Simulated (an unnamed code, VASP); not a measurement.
Two plane-wave programs on SiC

```
Si C
1.0
     0.00000    2.18514    2.15665
     2.18514    0.00000    2.15665
     2.18514    2.18514    0.00000
Si C
1 1
Cartesian
  0.0000 0.0000 0.0000
  1.0926 1.0926 1.0783
```

Change from the starting cell: strained cell.

Alike in both runs: functional PBEsol; k mesh 10 × 10 × 10; occupations gaussian, width 0.02 eV; no spin polarisation.

The unnamed code relaxed the structure, and its values are those at the end. VASP's run is a single point on that final structure, the one shown.

```csv
,VASP,unnamed code
version,VASP 6.6.1,unnamed code
potentials or method,"VASP PAW PBE potentials, release 64 (Si, C)","scalar-relativistic, plane waves, PAW"
plane-wave cutoff (eV),600,420
valence electrons in the cell,8,8
```

|  | VASP | unnamed code | unnamed code less VASP |
| --- | --- | --- | --- |
| gap on the k mesh at the Fermi level (eV) | 1.09 | 1.10 | +0.010 |
| least direct gap on the mesh (eV) | 4.43 | 4.44 | +0.009 |
| pressure (GPa) | 1.1 | 0.9 | -0.23 |

VASP's potentials were made for PBE, not for PBEsol. The unnamed code's warnings: stress scf threshold loose.

Time and hardware:

|  | unnamed code | VASP |
| --- | --- | --- |
| wall time | 0.69 s | not given |
| run on | 4 threads | 1 core |
| processor | Intel Xeon 6975P-C (Granite Rapids) | Intel Xeon 8259CL |
| launch command | `dft run input.yaml --threads 4 --pin off --max-ram 8192MiB --backend cpu --events-out ev --progress --plain --runs-dir out` | `mpirun -np 1 vasp_std > vasp.out` |

Each time is that of a single run on a host shared with other jobs, which can slow it. The unnamed code's time covers its whole relaxation. The unnamed code was a development build. These times show the scale of the cost.
